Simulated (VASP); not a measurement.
B2W: electric field gradients with LDA

The system is B2W.

```
B W
1.0
     3.05020    0.00000    0.00000
    -1.52510    2.64155    0.00000
     0.00000    0.00000    3.05000
B W
2 1
Direct
  0.33333 0.66667 0.50000
  0.66667 0.33333 0.50000
  0.00000 0.00000 0.00000
```

This cell differs from its parent crystal: equal xx and yy strain of +1 %.

- Program: VASP 6.6.1
- Task: electric field gradients
- Functional: LDA
- Potentials or basis: VASP PAW LDA potentials, release 64 (B, W_sv)
- Cutoff: 420 eV
- k mesh: 14 × 14 × 12
- Occupations: fermi-dirac, width 0.05 eV
- Spin: no spin polarisation
- Dipole correction: no
- Further INCAR settings: ALGO = Normal; EDIFF = 1e-08; NBANDS = 17

```json
{
 "Pressure": "15.7 GPa",
 "Band gap on the k mesh": "zero (bands 10 and 11 overlap by 4.72 eV)",
 "Largest electric field gradient by atom": "B +1.8; W +8.1 V/Å²"
}
```

Stress tensor (GPa, compression positive):
```
 9.17  0.00  0.00
 0.00  9.17  0.00
 0.00  0.00 28.67
```

Levels at points of the mesh, in eV from the Fermi level:
| k point | band 6 | band 7 | band 8 | band 9 | band 10 | band 11 | band 12 | band 13 | band 14 | band 15 |
| --- | --- | --- | --- | --- | --- | --- | --- | --- | --- | --- |
| (0.00, 0.00, 0.00) | -6.24 | -6.24 | -6.03 | -3.54 | 0.34 | 0.34 | 3.34 | 3.34 | 3.38 | 3.38 |
| (0.50, 0.00, 0.00) | -11.07 | -6.28 | -6.20 | -5.44 | -0.62 | 1.26 | 1.55 | 2.11 | 5.82 | 6.98 |
| (0.00, 0.00, 0.50) | -11.25 | -3.73 | -3.73 | -2.96 | -2.96 | -2.66 | -2.66 | 0.92 | 3.19 | 7.59 |
| (0.50, 0.00, 0.50) | -9.13 | -8.06 | -7.86 | -5.00 | 1.91 | 2.13 | 3.22 | 4.97 | 5.31 | 5.96 |

Electric field gradients, principal values (V/Å²):
| atom | least | middle | greatest (by size) |
| --- | --- | --- | --- |
| 1 B | -0.916 | -0.916 | 1.832 |
| 2 B | -0.916 | -0.916 | 1.832 |
| 3 W | -4.071 | -4.073 | 8.144 |

Run time: 45 s on 1 thread of Intel Xeon 8481C, with other jobs on the host, peak memory 0.16 GiB.

Caveat: the cell differs from its parent crystal (equal xx and yy strain of +1 %); the stress differs along the axes, from 9 to 29 GPa; without QUAD_EFG the Cq values of the log hold for a quadrupole moment of 1 mb, not for the nuclei; spin-orbit coupling is left out, which moves the levels of the heavy elements.
